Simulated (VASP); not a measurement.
# CuSi16 (a cell with a defect) in VASP: further runs

Runs on CuSi16 (a cell with a defect). Level: PBE. Tasks: single point.

Everything below comes from runs of VASP 6.6.1. Logs are shortened: lines on timing, memory, paths and dates and some standing lists are left out, and cuts for length are marked.

## Step 1: The cell of the first run

The cell holds a defect, 17 atoms: a = 7.679 Å, b = 7.679 Å, c = 7.679 Å, α = 60.00°, β = 60.00°, γ = 60.00°.

## Step 2: Single point, PBE

File INCAR:

```
PREC = Accurate
ENCUT = 520
EDIFF = 1E-7
ISMEAR = 0
SIGMA = 0.05
LREAL = Auto
LASPH = T
NELM = 80
ALGO = Normal
ISIF = 2
LWAVE = F
LCHARG = F
GGA = PE
NBANDS = 52
NELECT = 74.0
```

File KPOINTS:

```
regular mesh
0
Gamma
  2 2 2
```

File POSCAR:

```
CuSi16
1.0
    0.0000000000      5.4300000000      5.4300000000
    5.4300000000      0.0000000000      5.4300000000
    5.4300000000      5.4300000000      0.0000000000
Si Cu
16 1
Direct
   -0.0122291897     -0.0131542357     -0.0136488950
    0.1050733886      0.1110168508      0.1168910681
    0.0082825046      0.0040942910      0.4845771639
    0.1284578269      0.1282121547      0.6135285451
    0.0095488029      0.4799633517      0.0056539595
    0.1274528545      0.6134388582      0.1278401473
    0.0076233886      0.5009941068      0.5000427256
    0.1405465930      0.6184611418      0.6219793738
    0.4761077348      0.0079104972      0.0080011050
    0.6126022099      0.1262502762      0.1270163904
    0.5023212707      0.0065676796      0.4991231123
    0.6184270718      0.1376219153      0.6239156538
    0.5011449355      0.4988469613      0.0054902394
    0.6195260589      0.6217560773      0.1362523941
    0.5135499079      0.5088073665      0.5067701657
    0.6336623389      0.6333848066      0.6331302947
    0.8368161142      0.8388122468      0.8424061694
```

Potentials or basis: VASP PAW PBE potentials, release 64 (Si, Cu).

Started as:

```bash
cat potpaw_PBE.64/Si/POTCAR potpaw_PBE.64/Cu/POTCAR > POTCAR
mpirun -np 1 vasp_std > vasp.out
```

OUTCAR:

```text
PREC = Accurate
   ENCUT = 520
   EDIFF = 1E-7
   ISMEAR = 0
   LREAL = Auto
   LASPH = T
   NELM = 80
   ISIF = 2
   GGA = PE
   NELECT = 74.0

 ion  position               nearest neighbor table
   1  0.988  0.987  0.986-   2 2.33   4 2.35   6 2.35  10 2.36  17 2.78
   2  0.105  0.111  0.117-   3 2.32   5 2.33   1 2.33   9 2.34
   3  0.008  0.004  0.485-   2 2.32  17 2.34   4 2.34   8 2.42  12 2.45
   4  0.128  0.128  0.614-   7 2.34   3 2.34  11 2.35   1 2.35
   5  0.010  0.480  0.006-   2 2.33  17 2.34   6 2.34   8 2.41  14 2.45
   6  0.127  0.613  0.128-   7 2.34   5 2.34  13 2.34   1 2.35
   7  0.008  0.501  0.500-   8 2.34   6 2.34   4 2.34  16 2.35
   8  0.141  0.618  0.622-   7 2.34  15 2.34   5 2.41   3 2.42  17 2.48
   9  0.476  0.008  0.008-   2 2.34  10 2.35  17 2.35  12 2.41  14 2.42
  10  0.613  0.126  0.127-  11 2.34  13 2.34   9 2.35   1 2.36
  11  0.502  0.007  0.499-  12 2.33  10 2.34  16 2.34   4 2.35
  12  0.618  0.138  0.624-  11 2.33  15 2.33   9 2.41   3 2.45  17 2.45
  13  0.501  0.499  0.005-  14 2.33  16 2.34  10 2.34   6 2.34
  14  0.620  0.622  0.136-  15 2.33  13 2.33   9 2.42  17 2.43   5 2.45
  15  0.514  0.509  0.507-  16 2.33  14 2.33  12 2.33   8 2.34
  16  0.634  0.633  0.633-  15 2.33  13 2.34  11 2.34   7 2.35
  17  0.837  0.839  0.842-   3 2.34   5 2.34   9 2.35  14 2.43  12 2.45   8 2.48   1 2.78

  LATTYP: Found a face centered cubic cell.
 ALAT       =    10.8600000000

  Lattice vectors:

 A1 = (   0.0000000000,   5.4300000000,   5.4300000000)
 A2 = (   5.4300000000,   0.0000000000,   5.4300000000)
 A3 = (   5.4300000000,   5.4300000000,   0.0000000000)

Analysis of symmetry for initial positions (statically):
=====================================================================
 Subroutine PRICEL returns:
 Original cell was already a primitive cell.

 Routine SETGRP: Setting up the symmetry group for a
 face centered cubic supercell.

 Subroutine GETGRP returns: Found  1 space group operations
 (whereof  1 operations were pure point group operations)
 out of a pool of 48 trial point group operations.

The static configuration has the point symmetry C_1 .

Analysis of symmetry for dynamics (positions and initial velocities):
=====================================================================
 Subroutine PRICEL returns:
 Original cell was already a primitive cell.

 Routine SETGRP: Setting up the symmetry group for a
 face centered cubic supercell.

 Subroutine GETGRP returns: Found  1 space group operations
 (whereof  1 operations were pure point group operations)
 out of a pool of 48 trial point group operations.

The dynamic configuration has the point symmetry C_1 .

 Subroutine INISYM returns: Found  1 space group operations
 (whereof  1 operations are pure point group operations),
 and found     1 'primitive' translations

----------------------------------------------------------------------------------------

                                     Primitive cell

  volume of cell :     320.2060

  direct lattice vectors                    reciprocal lattice vectors
     0.000000000  5.430000000  5.430000000    -0.092081031  0.092081031  0.092081031
     5.430000000  0.000000000  5.430000000     0.092081031 -0.092081031  0.092081031
     5.430000000  5.430000000  0.000000000     0.092081031  0.092081031 -0.092081031

  length of vectors
     7.679179644  7.679179644  7.679179644     0.159489025  0.159489025  0.159489025

  position of ions in fractional coordinates (direct lattice)
     0.987770810  0.986845764  0.986351105
     0.105073389  0.111016851  0.116891068
     0.008282505  0.004094291  0.484577164
     0.128457827  0.128212155  0.613528545
     0.009548803  0.479963352  0.005653960
     0.127452854  0.613438858  0.127840147
[... 9 lines left out ...]
     0.633662339  0.633384807  0.633130295
     0.836816114  0.838812247  0.842406169

  ion indices of the primitive-cell ions
   primitive index   ion index
                 1           1
                 2           2
                 3           3
                 4           4
                 5           5
                 6           6
[... 9 lines left out ...]
                16          16
                17          17

----------------------------------------------------------------------------------------

 KPOINTS: regular mesh

Automatic generation of k-mesh.
 Grid dimensions read from file:
 generate k-points for:    2    2    2

 Generating k-lattice:

  Cartesian coordinates                     Fractional coordinates (reciprocal lattice)
    -0.046040516  0.046040516  0.046040516     0.500000000  0.000000000  0.000000000
     0.046040516 -0.046040516  0.046040516     0.000000000  0.500000000  0.000000000
     0.046040516  0.046040516 -0.046040516     0.000000000  0.000000000  0.500000000

  Length of vectors
     0.079744512  0.079744512  0.079744512

  Shift w.r.t. Gamma in fractional coordinates (k-lattice)
[... 38 lines left out ...]
   NSW    =      0    number of steps for IOM
   IBRION =     -1    ionic relax: 0-MD 1-quasi-New 2-CG
   NFREE  =      0    steps in history (QN), initial steepest desc. (CG)
   ISIF   =      2    stress and relaxation
   ISYM   =      2    0-nonsym 1-usesym 2-fastsym
   POTIM  = 0.5000    time-step for ionic-motion
   TEBEG  =    0.0;   TEEND  =   0.0 temperature during run
   PSTRESS=    0.0 pullay stress
   NELECT =      74.0000    total number of electrons
   NUPDOWN=      -1.0000    fix difference up-down
   EMIN   =  10.00;   EMAX   =-10.00  energy-range for DOS
   EFERMI =   0.00;   METHOD = LEGACY
   ISMEAR =     0;   SIGMA  =   0.05  broadening in eV -4-tet -1-fermi 0-gaus
   EFERMI_NEDOS =   21; number of points for ismear=-14 and -15
   IALGO  =     38    algorithm
   IMIX   =      4    mixing-type and parameters
     AMIX     =   0.40;   BMIX     =  1.00
     AMIX_MAG =   1.60;   BMIX_MAG =  1.00
  volume/ion in A,a.u.               =      18.84       127.11
  Fermi-wavevector in a.u.,A,eV,Ry     =   1.004636  1.898488 13.732283  1.009294
  Thomas-Fermi vector in A             =   2.137265
   LORBIT       =      0    0 simple, 1 ext, 2 COOP (PROOUT), +10 PAW based schemes
   GGA     = PE    functional components
   LHFCALC =     F    Hartree Fock is set to
   AEXX    =    0.0000 exact exchange contribution
   IVDW    =     0    specifies the selected vdW correction
   LEPSILON=     F    determine dielectric tensor
   LRPA    =     F    only Hartree local field effects (RPA)
 non-spin polarized calculation
 Gauss-broadening in eV      SIGMA  =   0.05
  energy-cutoff  :      520.00
  volume of cell :      320.21
 maximum number of plane-waves:      8646
 NGX is ok and might be reduce to    60

 number of electron      74.0000001 magnetization

 Free energy of the ion-electron system (eV)
  ---------------------------------------------------
  ext. energy  EPLUGINS =         0.00000000
  ---------------------------------------------------
  free energy    TOTEN  =       -94.21591677 eV

  energy without entropy =      -94.21376925  energy(sigma->0) =      -94.21484301

 E-fermi :   6.4185     XC(G=0):  -9.6117

 val. band max:        6.3639608641   @ k =   0.0000   0.0000   0.0000
 cond. band min:       6.4730043416   @ k =   0.0000   0.0000   0.0000
 fundamental gap:      0.1090434775
 Fermi energy:         6.4184826032

 k-point     1 :       0.0000    0.0000    0.0000
  band No.  band energies     occupation
      1      -5.8938      2.00000
      2      -3.5343      2.00000
      3      -3.5062      2.00000
      4      -3.4878      2.00000
      5      -3.4671      2.00000
      6      -1.9858      2.00000
[... 41 lines left out ...]
     48       8.4643      0.00000
     49       8.5368      0.00000

 k-point     2 :       0.5000    0.0000    0.0000
  band No.  band energies     occupation
      1      -5.1862      2.00000
      2      -4.9807      2.00000
      3      -3.3105      2.00000
      4      -3.2215      2.00000
      5      -3.1354      2.00000
      6      -3.0440      2.00000
[... 304 lines left out ...]
 k-point     8 :       0.5000    0.0000    0.5000
  band No.  band energies     occupation
      1      -4.9316      2.00000
      2      -4.7120      2.00000
      3      -3.8909      2.00000
      4      -3.7687      2.00000
      5      -3.7457      2.00000
      6      -3.7348      2.00000
[... 41 lines left out ...]
     48      10.4506      0.00000
     49      10.4667      0.00000
 [bands above 49 left out]

------------------------ aborting loop because EDIFF is reached ----------------------------------------

  FORCE on cell =-STRESS in cart. coord.  units (eV):
  Direction    XX          YY          ZZ          XY          YZ          ZX
  --------------------------------------------------------------------------------------
  -------------------------------------------------------------------------------------
  Total       -1.7707941     -1.4073070     -1.0816057      0.2574835     -0.5937211     -0.0211928
  in kB       -8.8603152     -7.0415774     -5.4119038      1.2883399     -2.9707327     -0.1060401
  external PRESSURE =      -7.1045988 kB  Pullay stress =       0.0000000 kB

 VOLUME and BASIS-vectors are now :
 -----------------------------------------------------------------------------
  energy-cutoff  :      520.00
  volume of cell :      320.21
      direct lattice vectors                 reciprocal lattice vectors
     0.000000000  5.430000000  5.430000000    -0.092081031  0.092081031  0.092081031
     5.430000000  0.000000000  5.430000000     0.092081031 -0.092081031  0.092081031
     5.430000000  5.430000000  0.000000000     0.092081031  0.092081031 -0.092081031

 POSITION                                       TOTAL-FORCE (eV/Angst)
 -----------------------------------------------------------------------------------
     10.71446     10.71948     10.72217        -0.000268      0.008147      0.004633
      1.23754      1.20527      1.17337         0.014452     -0.007605      0.018539
      2.65349      2.67623      0.06721        -0.019733     -0.017915      0.006506
      4.02765      4.02899      1.39372         0.000452      0.004868     -0.010198
      2.63690      0.08255      2.65805        -0.013974      0.023905     -0.013841
      4.02514      1.38624      4.02304        -0.008139     -0.005105     -0.003458
[... 9 lines left out ...]
      6.87718      6.87868      6.88007        -0.005622     -0.011229     -0.000884
      9.12902      9.11818      9.09866         0.042151      0.028420      0.049429
 -----------------------------------------------------------------------------------
    total drift:                                0.005937     -0.006072     -0.007297

  FREE ENERGIE OF THE ION-ELECTRON SYSTEM (eV)
  ---------------------------------------------------
  free  energy   TOTEN  =       -94.2159167740 eV

  energy  without entropy=      -94.2137692495  energy(sigma->0) =      -94.21484301
```

Wall time 5.1 min (1 thread of Intel Xeon Platinum 8488C (Sapphire Rapids), shared host); peak memory 0.49 GiB.

Results:

| Quantity | Value |
| --- | --- |
| Free energy | -94.2159 eV |
| Largest force | 0.071 eV/Å |

Forces on the atoms (eV/Å):
```
Si   0.000  0.008  0.005
Si   0.014 -0.008  0.019
Si  -0.020 -0.018  0.007
Si   0.000  0.005 -0.010
Si  -0.014  0.024 -0.014
Si  -0.008 -0.005 -0.003
Si   0.002  0.006 -0.007
Si  -0.010 -0.020 -0.001
Si   0.024 -0.011 -0.008
Si  -0.009 -0.003 -0.001
Si  -0.004  0.006 -0.012
Si  -0.007 -0.001 -0.001
Si   0.012  0.018  0.021
Si   0.007 -0.001 -0.034
Si  -0.024 -0.018 -0.008
Si  -0.006 -0.011 -0.001
Cu   0.042  0.028  0.049
```

Caveat: the k points lie up to 0.50 Å⁻¹ apart; the cell carries a net charge on a neutralising background, which shifts energy and pressure; the cell is charged against a uniform background, so pressure and absolute levels hang on convention.

## Step 3: Single point, PBE

File INCAR:

```
SYSTEM = CuSi16
PREC = Accurate ; ENCUT = 520
EDIFF = 1E-6 ; ISMEAR = 0
SIGMA = 0.05 ; LREAL = Auto
LASPH = .TRUE. ; NELM = 60
ALGO = Normal ; ISIF = 2
LWAVE = .FALSE. ; LCHARG = .TRUE.
GGA = PE ; LELF = .TRUE.
LVHAR = .TRUE. ; NBANDS = 52
NELECT = 74.0
```

File KPOINTS:

```
Automatic mesh
0
G
  2 2 2
  0 0 0
```

File POSCAR:

```
CuSi16
1.0
    0.0000000000      5.4300000000      5.4300000000
    5.4300000000      0.0000000000      5.4300000000
    5.4300000000      5.4300000000      0.0000000000
Si Cu
16 1
Direct
   -0.0111268877     -0.0101920810     -0.0116760589
    0.1091571823      0.1098916206      0.1193883057
    0.0058650092      0.0039025783      0.4880955801
    0.1259909761      0.1273764273      0.6160029466
    0.0096115101      0.4809711786      0.0038562615
    0.1236899632      0.6162096685      0.1263205341
    0.0101440147      0.5003372007      0.4979570902
    0.1474889503      0.6138782689      0.6198093923
    0.4806707182      0.0082099448      0.0043130755
    0.6149617864      0.1243870166      0.1257122468
    0.4993279926      0.0092721915      0.4973790055
    0.6143615101      0.1439977901      0.6201211786
    0.4970569061      0.4974311234      0.0115106814
    0.6187019337      0.6188557090      0.1411802026
    0.5182556169      0.5138064457      0.5089193370
    0.6367225599      0.6365172192      0.6395708103
    0.7987429098      0.7965241252      0.7969040516
```

Potentials or basis: VASP PAW PBE potentials, release 64 (Si, Cu).

Started as:

```bash
cat potpaw_PBE.64/Si/POTCAR potpaw_PBE.64/Cu/POTCAR > POTCAR
mpirun -np 1 vasp_std > vasp.out
```

It took 5.5 min on 1 thread of Intel Xeon Platinum 8488C (Sapphire Rapids), shared host; peak memory 0.48 GiB.

The run converged. Its results:

* Free energy: -94.1914 eV
* Largest force: 0.110 eV/Å

Forces on the atoms (eV/Å):
```
Si   0.011  0.010  0.010
Si   0.027  0.009  0.033
Si  -0.008 -0.010  0.009
Si   0.000  0.009 -0.019
Si   0.008  0.024 -0.006
Si  -0.014 -0.007 -0.005
Si   0.006  0.008 -0.004
Si  -0.015 -0.001  0.017
Si   0.007  0.015  0.010
Si  -0.006  0.003  0.002
Si   0.008  0.004 -0.005
Si   0.010 -0.002  0.014
Si   0.012  0.014  0.018
Si   0.014  0.007 -0.025
Si   0.004 -0.005 -0.006
Si  -0.005 -0.003  0.013
Cu  -0.059 -0.075 -0.055
```

Levels at points of the mesh, in eV from the Fermi level:
```csv
k point,band 33,band 34,band 35,band 36,band 37,band 38,band 39,band 40,band 41,band 42
"(0.00, 0.00, 0.00)",-1.19,-1.13,-0.57,-0.22,-0.07,0.07,0.14,0.53,0.56,0.71
"(0.50, 0.00, 0.00)",-2.04,-1.07,-1.00,-0.94,-0.79,0.59,1.04,1.09,1.26,1.37
"(0.00, 0.50, 0.00)",-2.04,-1.07,-0.99,-0.94,-0.78,0.60,1.03,1.10,1.26,1.38
"(0.00, 0.00, 0.50)",-2.04,-1.07,-0.96,-0.94,-0.74,0.62,1.04,1.11,1.28,1.39
"(0.50, 0.50, 0.50)",-2.19,-0.95,-0.94,-0.63,-0.49,0.54,0.95,1.39,1.41,1.54
"(0.50, 0.50, 0.00)",-1.86,-1.63,-1.54,-1.49,-1.15,0.67,0.83,1.85,2.05,2.18
"(0.00, 0.50, 0.50)",-1.85,-1.64,-1.52,-1.47,-1.21,0.68,0.85,1.86,2.04,2.17
"(0.50, 0.00, 0.50)",-1.86,-1.64,-1.52,-1.47,-1.19,0.67,0.84,1.86,2.04,2.17
```

Caveat: the k points lie up to 0.50 Å⁻¹ apart; the cell carries a net charge on a neutralising background, which shifts energy and pressure; the cell is charged against a uniform background, so pressure and absolute levels hang on convention.

## Step 4: Single point, PBE

File INCAR:

```
PREC = Accurate
ENCUT = 520
EDIFF = 1E-6
ISMEAR = 0
SIGMA = 0.05
LREAL = Auto
LASPH = True
NELM = 100
ALGO = Normal
ISIF = 2
LWAVE = False
LCHARG = False
GGA = PE
NELECT = 74.0
NBANDS = 52
```

File KPOINTS:

```
Automatic mesh
0
Gamma
  2 2 2
```

File POSCAR:

```
CuSi16
1.0
    0.0000000000      5.4300000000      5.4300000000
    5.4300000000      0.0000000000      5.4300000000
    5.4300000000      5.4300000000      0.0000000000
Si Cu
16 1
Direct
   -0.0098695212     -0.0073393186     -0.0069251381
    0.1111360958      0.1174134438      0.1184075506
    0.0060972376     -0.0005318600      0.4894976059
    0.1206553407      0.1260481584      0.6204341621
    0.0058560773      0.4885448435      0.0006767035
    0.1205767035      0.6201634438      0.1265400552
    0.0122627072      0.4983426335      0.4988538674
    0.1515302026      0.6155359116      0.6167141805
    0.4849402394      0.0027142726      0.0038936464
    0.6161726519      0.1238647330      0.1241245856
    0.4947837937      0.0117178637      0.4966173112
    0.6160241252      0.1401478821      0.6207338858
    0.4946520258      0.4963315838      0.0119293738
    0.6157730203      0.6196960405      0.1413188766
    0.5230681400      0.5080165746      0.5092707182
    0.6354434622      0.6382740331      0.6385066298
    0.7858751381      0.7766327808      0.7779674033
```

Started as:

```bash
cat potpaw_PBE.64/Si/POTCAR potpaw_PBE.64/Cu/POTCAR > POTCAR
mpirun -np 1 vasp_std > vasp.out
```

Wall time 5 min (1 thread of Intel Xeon Platinum 8488C (Sapphire Rapids), shared host); peak memory 0.49 GiB.

The run converged. Its results:

```
Free energy   : -94.2211 eV
Largest force : 0.030 eV/Å
```

Forces on the atoms (eV/Å):
```
Si   0.003  0.007  0.014
Si   0.022  0.011  0.017
Si   0.001 -0.004  0.009
Si  -0.002  0.009 -0.010
Si   0.005  0.020  0.000
Si  -0.010 -0.011 -0.004
Si   0.006 -0.009 -0.009
Si  -0.018 -0.001  0.002
Si   0.010  0.010  0.015
Si  -0.005  0.007  0.004
Si  -0.002  0.005 -0.005
Si   0.008 -0.005  0.006
Si   0.003  0.004  0.008
Si   0.009  0.009 -0.012
Si  -0.010 -0.021 -0.014
Si  -0.012 -0.013 -0.011
Cu  -0.009 -0.018 -0.010
```

Levels at points of the mesh, in eV from the Fermi level:
```tsv
k point	band 35	band 36	band 37	band 38	band 39	band 40
(0.00, 0.00, 0.00)	-0.64	-0.19	-0.07	0.07	0.37	0.58
(0.50, 0.00, 0.00)	-0.90	-0.90	-0.81	0.50	1.15	1.22
(0.00, 0.50, 0.00)	-0.91	-0.86	-0.75	0.55	1.11	1.23
(0.00, 0.00, 0.50)	-0.91	-0.86	-0.75	0.55	1.12	1.23
(0.50, 0.50, 0.50)	-0.89	-0.65	-0.51	0.53	0.98	1.33
(0.50, 0.50, 0.00)	-1.48	-1.44	-1.10	0.66	0.97	1.92
(0.00, 0.50, 0.50)	-1.51	-1.42	-1.14	0.67	0.97	1.93
(0.50, 0.00, 0.50)	-1.47	-1.44	-1.10	0.65	0.97	1.92
```

Caveat: the k points lie up to 0.50 Å⁻¹ apart; the cell carries a net charge on a neutralising background, which shifts energy and pressure; the cell is charged against a uniform background, so pressure and absolute levels hang on convention.
